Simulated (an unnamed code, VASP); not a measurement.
One calculation of Sb, two programs

```
CELL_PARAMETERS angstrom
5.38460 0.00000 0.00000
-2.69230 4.66320 0.00000
0.00000 0.00000 3.21224
ATOMIC_POSITIONS crystal
Sb 0.00000 0.00000 0.00000
Sb 0.33333 0.66667 0.50000
Sb 0.66667 0.33333 0.50000
```

Alike in both runs: task single point; functional LDA; k mesh 8 × 8 × 11; occupations fermi-dirac, width 0.1 eV; no spin polarisation.

|  | VASP | unnamed code |
| --- | --- | --- |
| version | VASP 6.6.1 | unnamed code |
| potentials or method | VASP PAW LDA potentials, release 64 (Sb), cutoff 520 eV | plane waves (420 eV) with PAW, scalar-relativistic |
| valence electrons in the cell | 15 | 45 |

VASP gave:

```
pressure (GPa)                                                : -2.6
traceless stress, the component that is largest in VASP (GPa) : -1.32
```

Task: What did the unnamed code give for the same quantities?

Result: Pressure (GPa): -2.7; traceless stress, the component that is largest in VASP (GPa): -1.29.

LDA's correlation is that of Perdew and Zunger in VASP and of Perdew and Wang (1992) in the unnamed code. VASP's potentials hold 15 valence electrons a cell and the unnamed code's 45, so a difference there can come from the potentials and not from the codes.

Neither program's run includes spin-orbit coupling.

Cost of the runs:

|  | VASP | unnamed code |
| --- | --- | --- |
| wall time | not given | 3.8 s |
| run on | 1 core | 2 threads |
| processor | AMD EPYC 7R13 | Arm Neoverse V1 |
| launch command | `mpirun -np 1 vasp_std > vasp.out` | `dft run input.yaml --threads 2 --pin off --max-ram 5120MiB --backend cpu --events-out ev --progress --plain --runs-dir out` |

Each time is that of a single run on a shared host, so it is rough. A time includes anything else that the run computed. The unnamed code was a development build.
